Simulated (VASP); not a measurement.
# MgB16N16 in VASP: notebook

Runs on MgB16N16. Level: PBE. Tasks: single point.

All numbers are computed with VASP 6.6.1; they aren't measurements. Logs are shortened: lines on timing, memory, paths and dates and some standing lists are left out, and cuts for length are marked.

**1. The cell of the first run**

The cell holds a slab with vacuum, 33 atoms: a = 10.040 Å, b = 10.040 Å, c = 11.000 Å, α = 90.00°, β = 90.00°, γ = 120.00°.

**2. Single point, PBE**

Input file INCAR:

```
SYSTEM = MgB16N16
PREC     = Accurate       ! precision mode
ENCUT    = 520            ! plane-wave cutoff, eV
EDIFF    = 1E-6           ! SCF threshold, eV
ISMEAR   = -1             ! smearing method
SIGMA    = 0.02           ! smearing width, eV
LREAL    = Auto         
LASPH    = .True.         ! aspherical terms in the spheres
NELM     = 120            ! most SCF steps
ALGO     = Normal         ! electronic algorithm
ISIF     = 2              ! what is computed and relaxed
LWAVE    = .False.        ! write WAVECAR
LCHARG   = .True.         ! write CHGCAR
GGA      = PE             ! functional
LELF     = .True.         ! ELF
LVHAR    = .True.       
NBANDS   = 87             ! bands
GGA_COMPAT= .False.      
NELMDL   = -8
```

Input file KPOINTS:

```
regular mesh
0
Gamma
  1 1 1
  0 0 0
```

Input file POSCAR:

```
MgB16N16
1.0
   10.0400000000      0.0000000000      0.0000000000
   -5.0200000000      8.6948950000      0.0000000000
    0.0000000000      0.0000000000     11.0000000000
B N Mg
16 16 1
Direct
    0.0002628904     -0.0000112710      0.0857399091
    0.0002632433      0.2500547735      0.0857312727
    0.0002423232      0.5000262798      0.0859461818
    0.0002412977      0.7500011213      0.0859350000
    0.2502338153      0.0000014951      0.0859855455
    0.2502370315      0.2500099196      0.0858074545
    0.2502348035      0.5000166189      0.0860020000
    0.2502240678      0.7500041116      0.0859401818
    0.5001988364     -0.0000077057      0.0858801818
    0.5002316561      0.2500077344      0.0858938182
    0.5002322568      0.5000083382      0.0859115455
    0.5002033770      0.7499926106      0.0858909091
    0.7502078314     -0.0000072456      0.0858114545
    0.7502367251      0.2500306214      0.0858749091
    0.7502356248      0.5000102934      0.0860390909
    0.7502377971      0.7499927256      0.0858766364
    0.1668998869      0.0833390167      0.0858358182
    0.1669001560      0.3333443360      0.0858446364
    0.1668980356      0.5833414895      0.0859672727
    0.1668983138      0.8333402531      0.0859565455
    0.4168973085      0.0833384417      0.0859241818
    0.4168987451      0.3333411157      0.0859081818
    0.4168976300      0.5833428696      0.0859386364
    0.4168962222      0.8333402531      0.0859551818
    0.6668940382      0.0833416620      0.0857780000
    0.6669012126      0.3333422658      0.0859447273
    0.6669015299      0.5833430996      0.0859496364
    0.6668948800      0.8333365728      0.0858039091
    0.9169104664      0.0833460324      0.0855146364
    0.9169008326      0.3333403106      0.0859242727
    0.9169009127      0.5833420645      0.0860010909
    0.9169017897      0.8333438184      0.0859154545
    0.8106277467      1.0408801946      0.4524810000
```

Potentials or basis: VASP PAW PBE potentials, release 64 (B, N, Mg).

On the command line:

```sh
$ cat potpaw_PBE.64/B/POTCAR potpaw_PBE.64/N/POTCAR potpaw_PBE.64/Mg/POTCAR > POTCAR
$ mpirun -np 1 vasp_gam > vasp.out
```

OUTCAR:

```text
SYSTEM = MgB16N16
   PREC = Accurate
   ENCUT = 520
   EDIFF = 1E-6
   ISMEAR = -1
   LREAL = Auto
   LASPH = .True.
   NELM = 120
   ISIF = 2
   GGA = PE
   NELMDL = -8

 ion  position               nearest neighbor table
   1  0.000  1.000  0.086-  17 1.45  32 1.45  29 1.45
   2  0.000  0.250  0.086-  18 1.45  30 1.45  29 1.45
   3  0.000  0.500  0.086-  19 1.45  31 1.45  30 1.45
   4  0.000  0.750  0.086-  20 1.45  31 1.45  32 1.45
   5  0.250  0.000  0.086-  20 1.45  21 1.45  17 1.45
   6  0.250  0.250  0.086-  22 1.45  17 1.45  18 1.45
[... 24 lines left out ...]
  31  0.917  0.583  0.086-   3 1.45   4 1.45  15 1.45
  32  0.917  0.833  0.086-   1 1.45  16 1.45   4 1.45
  33  0.811  0.041  0.452-

  LATTYP: Found a hexagonal cell.
 ALAT       =    10.0400000000
 C/A-ratio  =     1.0956175299

  Lattice vectors:

 A1 = (  10.0400000000,   0.0000000000,   0.0000000000)
 A2 = (  -5.0200000000,   8.6948950000,   0.0000000000)
 A3 = (   0.0000000000,   0.0000000000,  11.0000000000)

Analysis of symmetry for initial positions (statically):
=====================================================================
 Subroutine PRICEL returns:
 Original cell was already a primitive cell.

 Routine SETGRP: Setting up the symmetry group for a
 hexagonal supercell.

 Subroutine GETGRP returns: Found  1 space group operations
 (whereof  1 operations were pure point group operations)
 out of a pool of 24 trial point group operations.

The static configuration has the point symmetry C_1 .

Analysis of symmetry for dynamics (positions and initial velocities):
=====================================================================
 Subroutine PRICEL returns:
 Original cell was already a primitive cell.

 Routine SETGRP: Setting up the symmetry group for a
 hexagonal supercell.

 Subroutine GETGRP returns: Found  1 space group operations
 (whereof  1 operations were pure point group operations)
 out of a pool of 24 trial point group operations.

The dynamic configuration has the point symmetry C_1 .

 Subroutine INISYM returns: Found  1 space group operations
 (whereof  1 operations are pure point group operations),
 and found     1 'primitive' translations

----------------------------------------------------------------------------------------

                                     Primitive cell

  volume of cell :     960.2642

  direct lattice vectors                    reciprocal lattice vectors
[... 130 lines left out ...]
   NFREE  =      0    steps in history (QN), initial steepest desc. (CG)
   ISIF   =      2    stress and relaxation
   ISYM   =      2    0-nonsym 1-usesym 2-fastsym
   POTIM  = 0.5000    time-step for ionic-motion
   TEBEG  =    0.0;   TEEND  =   0.0 temperature during run
   PSTRESS=    0.0 pullay stress
   NELECT =     130.0000    total number of electrons
   NUPDOWN=      -1.0000    fix difference up-down
   EMIN   =  10.00;   EMAX   =-10.00  energy-range for DOS
   EFERMI =   0.00;   METHOD = LEGACY
   ISMEAR =    -1;   SIGMA  =   0.02  broadening in eV -4-tet -1-fermi 0-gaus
   EFERMI_NEDOS =   21; number of points for ismear=-14 and -15
   IALGO  =     38    algorithm
   IMIX   =      4    mixing-type and parameters
     AMIX     =   0.40;   BMIX     =  1.00
     AMIX_MAG =   1.60;   BMIX_MAG =  1.00
  volume/ion in A,a.u.               =      29.10       196.37
  Fermi-wavevector in a.u.,A,eV,Ry     =   0.840606  1.588515  9.614122  0.706618
  Thomas-Fermi vector in A             =   1.955015
   LORBIT       =      0    0 simple, 1 ext, 2 COOP (PROOUT), +10 PAW based schemes
   GGA     = PE    functional components
   LHFCALC =     F    Hartree Fock is set to
   AEXX    =    0.0000 exact exchange contribution
   IVDW    =     0    specifies the selected vdW correction
   LEPSILON=     F    determine dielectric tensor
   LRPA    =     F    only Hartree local field effects (RPA)
 non-spin polarized calculation
  energy-cutoff  :      520.00
  volume of cell :      960.26
 maximum number of plane-waves:     12900
 NGX is ok and might be reduce to    80
   NGX = 37   NGY = 37   NGZ = 41

 number of electron     130.0000008 magnetization

 Free energy of the ion-electron system (eV)
  ---------------------------------------------------
  ext. energy  EPLUGINS =         0.00000000
  ---------------------------------------------------
  free energy    TOTEN  =      -281.38692642 eV

  energy without entropy =     -281.38692642  energy(sigma->0) =     -281.38692642

 E-fermi :  -1.5568     XC(G=0):  -4.4007

 val. band max:       -2.1087660821   @ k =   0.0000   0.0000   0.0000
 cond. band min:       1.2848799478   @ k =   0.0000   0.0000   0.0000
 fundamental gap:      3.3936460299
 Fermi energy:        -1.5567598711

 k-point     1 :       0.0000    0.0000    0.0000
  band No.  band energies     occupation
      1     -20.8290      2.00000
      2     -19.6854      2.00000
      3     -19.6831      2.00000
      4     -19.6830      2.00000
      5     -19.6809      2.00000
      6     -19.6808      2.00000
[... 69 lines left out ...]
     76       2.5123      0.00000
     77       2.5129      0.00000
 [bands above 77 left out]

------------------------ aborting loop because EDIFF is reached ----------------------------------------

  FORCE on cell =-STRESS in cart. coord.  units (eV):
  Direction    XX          YY          ZZ          XY          YZ          ZX
  --------------------------------------------------------------------------------------
  -------------------------------------------------------------------------------------
  Total        1.4651195      1.4784379     -0.4473936      0.0050058     -0.0010070     -0.0071507
  in kB        2.4445161      2.4667374     -0.7464652      0.0083521     -0.0016802     -0.0119308
  external PRESSURE =       1.3882628 kB  Pullay stress =       0.0000000 kB

 VOLUME and BASIS-vectors are now :
 -----------------------------------------------------------------------------
  energy-cutoff  :      520.00
  volume of cell :      960.26
      direct lattice vectors                 reciprocal lattice vectors
    10.040000000  0.000000000  0.000000000     0.099601594  0.057505007  0.000000000
    -5.020000000  8.694895000  0.000000000     0.000000000  0.115010014  0.000000000
     0.000000000  0.000000000 11.000000000     0.000000000  0.000000000  0.090909091

 POSITION                                       TOTAL-FORCE (eV/Angst)
 -----------------------------------------------------------------------------------
     -5.01730      8.69480      0.94314        -0.001228      0.000892     -0.001361
     -1.25263      2.17420      0.94304        -0.000200     -0.001298      0.001443
     -2.50770      4.34768      0.94541        -0.000526     -0.000489      0.006159
     -3.76258      6.52118      0.94528        -0.000808      0.000271      0.006677
      2.51234      0.00001      0.94584        -0.000625      0.000547     -0.009711
      1.25733      2.17381      0.94388        -0.000342      0.000124      0.008357
[... 25 lines left out ...]
      5.02231      7.24584      0.94507         0.000728     -0.000843     -0.002250
      7.93348      0.35545      4.97729        -0.000642     -0.000835     -0.000556
 -----------------------------------------------------------------------------------
    total drift:                               -0.008343      0.005458     -0.022602

  FREE ENERGIE OF THE ION-ELECTRON SYSTEM (eV)
  ---------------------------------------------------
  free  energy   TOTEN  =      -281.3869264169 eV

  energy  without entropy=     -281.3869264169  energy(sigma->0) =     -281.38692642
```

stdout:

```text
POSCAR found type information on POSCAR B N Mg
 POSCAR found :  3 types and      33 ions
 scaLAPACK will be used
 LDA part: xc-table for (Slater+PW92), standard interpolation
 POSCAR, INCAR and KPOINTS ok, starting setup
 FFT: planning ... GRIDC
 FFT: planning ... GRID_SOFT
 FFT: planning ... GRID
 WAVECAR not read
 entering main loop
```

Wall time 10 min (1 thread of Intel Xeon 8481C, shared host); peak memory 0.97 GiB.

Results:

* Free energy: -281.3869 eV
* Largest force: 0.013 eV/Å
* Band gap on the k mesh: 3.39 eV

Forces in eV/Å, atoms in the order of the input:
```
B   -0.001  0.001 -0.001
B    0.000 -0.001  0.001
B   -0.001  0.000  0.006
B   -0.001  0.000  0.007
B   -0.001  0.001 -0.010
B    0.000  0.000  0.008
B   -0.001  0.000 -0.010
B    0.000  0.000  0.006
B    0.000  0.001  0.002
B    0.000  0.000  0.005
B    0.000  0.000  0.003
B    0.000  0.001  0.003
B    0.001  0.001 -0.013
B    0.000  0.000  0.002
B   -0.001  0.000 -0.009
B    0.000  0.001  0.003
N    0.001  0.000  0.001
N    0.001  0.000  0.000
N    0.000  0.000  0.000
N    0.001  0.000 -0.001
N    0.000  0.000  0.001
N    0.000  0.000 -0.005
N    0.000  0.000  0.001
N    0.000  0.000 -0.003
N    0.000  0.000  0.003
N    0.000  0.000  0.001
N    0.000  0.000  0.001
N    0.000 -0.001  0.002
N    0.000  0.000  0.005
N    0.000  0.001 -0.003
N    0.000  0.000 -0.001
N    0.001 -0.001 -0.002
Mg  -0.001 -0.001 -0.001
```

Caveat: the k points lie up to 0.72 Å⁻¹ apart; there is no dipole correction, which matters where the two faces differ.

**3. Single point, PBE**

Input file INCAR:

```
SYSTEM = MgB16N16
  PREC = Accurate
  ENCUT = 520
  EDIFF = 1E-6
  ISMEAR = -1
  SIGMA = 0.02
  LREAL = Auto
  LASPH = .True.
  NELM = 120
  ALGO = Normal
  ISIF = 2
  LWAVE = .False.
  LCHARG = .False.
  GGA = PE
  NBANDS = 87
  GGA_COMPAT = .False.
  NELMDL = -8
```

KPOINTS is that of step 2.

Input file POSCAR:

```
MgB16N16
1.0
   10.0400000000      0.0000000000      0.0000000000
   -5.0200000000      8.6948950000      0.0000000000
    0.0000000000      0.0000000000     11.0000000000
B N Mg
16 16 1
Direct
    0.0002632290      0.0000547448      0.0857312727
    0.0002423663      0.2500263660      0.0859461818
    0.0002412833      0.5000010926      0.0859350000
    0.0002629335      0.7499888153      0.0857399091
    0.2502370171      0.0000098909      0.0858074545
    0.2502347891      0.2500165902      0.0860020000
    0.2502240534      0.5000040829      0.0859401818
    0.2502338009      0.7500014664      0.0859855455
    0.5002316417      0.0000077057      0.0858938182
    0.5002322424      0.2500083095      0.0859115455
    0.5002033626      0.4999925819      0.0858909091
    0.5001988220      0.7499922656      0.0858801818
    0.7502367107      0.0000305927      0.0858749091
    0.7502356104      0.2500102646      0.0860390909
    0.7502377827      0.4999926969      0.0858766364
    0.7502078170      0.7499927256      0.0858114545
    0.1669001417      0.0833443072      0.0858446364
    0.1668980212      0.3333414607      0.0859672727
    0.1668982994      0.5833402244      0.0859565455
    0.1668998725      0.8333389880      0.0858358182
    0.4168987882      0.0833412019      0.0859081818
    0.4168976156      0.3333428408      0.0859386364
    0.4168962078      0.5833402244      0.0859551818
    0.4168972941      0.8333384129      0.0859241818
    0.6669012557      0.0833423520      0.0859447273
    0.6669015155      0.3333430708      0.0859496364
    0.6668948656      0.5833365440      0.0858039091
    0.6668940238      0.8333416332      0.0857780000
    0.9169008757      0.0833403969      0.0859242727
    0.9169008984      0.3333420358      0.0860010909
    0.9169017753      0.5833437897      0.0859154545
    0.9169104520      0.8333460036      0.0855146364
    0.8106277323      0.7908801659      0.4524810000
```

Potentials or basis: VASP PAW PBE potentials, release 64 (B, N, Mg).

On the command line:

```sh
$ cat potpaw_PBE.64/B/POTCAR potpaw_PBE.64/N/POTCAR potpaw_PBE.64/Mg/POTCAR > POTCAR
$ mpirun -np 1 vasp_gam > vasp.out
```

Wall time 5.5 min (1 thread of Intel Xeon (Emerald Rapids), shared host); peak memory 0.97 GiB.

Results (log left out):

| Item | Value |
| --- | --- |
| Free energy | -281.3869 eV |
| Largest force | 0.013 eV/Å |
| Band gap on the k mesh | 3.39 eV |

Forces on the atoms (eV/Å):
```
B    0.000 -0.001  0.001
B   -0.001 -0.001  0.006
B   -0.001  0.000  0.007
B   -0.001  0.001 -0.001
B    0.000  0.000  0.008
B   -0.001  0.000 -0.010
B    0.000  0.000  0.006
B   -0.001  0.001 -0.010
B    0.000  0.000  0.005
B    0.000  0.000  0.003
B    0.000  0.001  0.003
B    0.000  0.001  0.002
B    0.000  0.000  0.002
B   -0.001  0.000 -0.009
B    0.000  0.001  0.003
B    0.001  0.001 -0.013
N    0.001  0.000  0.000
N    0.000  0.000  0.000
N    0.001  0.000 -0.001
N    0.001  0.000  0.001
N    0.000  0.000 -0.005
N    0.000  0.000  0.001
N    0.000  0.000 -0.003
N    0.000  0.000  0.001
N    0.000  0.000  0.001
N    0.000  0.000  0.001
N    0.000 -0.001  0.002
N    0.000  0.000  0.003
N    0.000  0.001 -0.003
N    0.000  0.000 -0.001
N    0.001 -0.001 -0.002
N    0.000  0.000  0.005
Mg  -0.001 -0.001 -0.001
```

Levels at points of the mesh, in eV from the valence-band top:
```csv
k point,band 62,band 63,band 64,band 65,band 66,band 67,band 68,band 69
"(0.00, 0.00, 0.00)",-2.00,-2.00,-2.00,0.00,3.39,3.40,3.43,3.61
```

Caveat: the k points lie up to 0.72 Å⁻¹ apart; there is no dipole correction, which matters where the two faces differ.
